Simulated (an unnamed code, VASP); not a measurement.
**One calculation of Li, two programs**

INCAR

```
PREC     = Accurate       # precision mode
ENCUT    = 520            # plane-wave cutoff, eV
EDIFF    = 1E-6           # SCF threshold, eV
ISMEAR   = -1             # smearing method
SIGMA    = 0.05           # smearing width, eV
LREAL    = F              # projectors in reciprocal space
LASPH    = T              # aspherical terms in the spheres
NELM     = 60             # most SCF steps
ALGO     = Normal         # electronic algorithm
ISIF     = 2              # what is computed and relaxed
LWAVE    = F              # write WAVECAR
LCHARG   = T              # write CHGCAR
GGA      = PS             # functional
LELF     = T              # ELF
LVHAR    = T            
NBANDS   = 12             # bands
```

KPOINTS

```
regular mesh
0
Gamma
  12 12 12
```

POSCAR

```
Li
1.0
    1.5504989657      0.8951809952      7.5883000000
   -1.5504989657      0.8951809952      7.5883000000
    0.0000000000     -1.7903619905      7.5883000000
Li
3
Direct
    0.0000000000      0.0000000000      0.0000000000
    0.2220000000      0.2220000000      0.2220000000
    0.7780000000      0.7780000000      0.7780000000
```

Input for the unnamed code:

```yaml
crystal:
  lattice:
    - [1.5504989657, 0.8951809952, 7.5883]
    - [-1.5504989657, 0.8951809952, 7.5883]
    - [0.0, -1.7903619905, 7.5883]
  atoms:
    - { symbol: Li, position: [0.0, 0.0, 0.0] }
    - { symbol: Li, position: [0.222, 0.222, 0.222] }
    - { symbol: Li, position: [0.778, 0.778, 0.778] }
kpoints:
  mp_grid: { grid: [12, 12, 12] }
  band_path:
    path:
      - [0.0, 0.0, 0.0]
      - [0.5, 0.5, 0.5]
      - [0.824055609, 0.175944391, 0.5]
      - [0.5, -0.175944391, 0.175944391]
      - [0.5, 0.0, 0.0]
      - [0.0, 0.0, 0.0]
      - [0.3379721955, -0.3379721955, 0.0]
      - [0.6620278045, 0.0, 0.3379721955]
      - [0.5, 0.0, 0.5]
    npoints: 14
scf:
  occupations: { method: fermi_dirac, width: 0.05 }
hamiltonian:
  xc: pbesol
  pseudopotentials: { kind: all_electron, lapw: { basis_error: 0.001 } }
output:
  forces: true
  stress: true
  eigenvalues: true
  fatbands: true
  populations: true
  dos: { projected: true, de: 0.2, e_range: [-14, 8] }
```

Alike in both runs: task single point; functional PBEsol; k mesh 12 × 12 × 12; occupations fermi-dirac, width 0.05 eV; no spin polarisation.

|  | VASP | unnamed code |
| --- | --- | --- |
| version | VASP 6.6.1 | unnamed code |
| potentials or method | VASP PAW PBE potentials, release 64 (Li_sv), cutoff 520 eV | all-electron LAPW, scalar-relativistic |

|  | VASP | unnamed code | unnamed code less VASP |
| --- | --- | --- | --- |
| rms of the force components (eV/Å) | 0.004 | 0.004 | -0.0001 |

VASP's potentials were made for PBE, not for PBEsol. Atom by atom the forces differ by 0.000 eV/Å (rms over components). The unnamed code ran all-electron here, and VASP with PAW potentials.

Noted on VASP's run: the cutoff is under 1.25 times that of the potentials, so the pressure is a little rough.

Time and hardware:

- unnamed code: 7.6 s of wall time on 1 thread of an Intel Xeon Platinum 8375C (Ice Lake), started by `dft run input.yaml --threads 1 --pin off --max-ram 6144MiB --backend cpu --events-out ev --progress --plain --runs-dir out`.

Each run was timed once on a shared host, so it is rough. A run may also have computed things that aren't shown. The unnamed code was a development build.
